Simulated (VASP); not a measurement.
## Rh: single point with r2SCAN

Crystal: Rh.

```
CELL_PARAMETERS angstrom
-1.52182 1.52182 1.52182
1.52182 -1.52182 1.52182
1.52182 1.52182 -1.52182
ATOMIC_POSITIONS crystal
Rh 0.00000 0.00000 0.00000
```

This isn't the form of Rh at room conditions, which is fcc.

```json
{
  "Program": "VASP 6.6.1",
  "Task": "single point",
  "Functional": "r2SCAN",
  "Potentials or basis": "VASP PAW PBE potentials, release 64 (Rh_sv_GW)",
  "Cutoff": "680 eV",
  "k mesh": "20 × 20 × 20",
  "Occupations": "gaussian, width 0.05 eV",
  "Spin": "no spin polarisation"
}
```

- Pressure: 0.1 GPa
- Band gap on the k mesh: zero (an odd number of electrons rules out a gap without spin polarisation)

Levels at points of the mesh, in eV from the Fermi level:
| k point | band 6 | band 7 | band 8 | band 9 | band 10 | band 11 |
| --- | --- | --- | --- | --- | --- | --- |
| (0.00, 0.00, 0.00) | -2.89 | -2.89 | -2.89 | -0.46 | -0.46 | 19.13 |
| (0.50, 0.00, 0.00) | -4.44 | -0.49 | -0.10 | 1.58 | 1.70 | 9.81 |
| (0.50, 0.50, 0.50) | -5.93 | 1.19 | 1.19 | 1.19 | 10.04 | 10.04 |

Wall time 2.2 min on 1 thread of Intel(R) Xeon(R) Platinum 8375C CPU @ 2.90GHz (Ice Lake), with other jobs on the host, peak memory 0.23 GiB.

Caveat: the PAW data sets were made with another functional, which shifts forces and pressure a little.
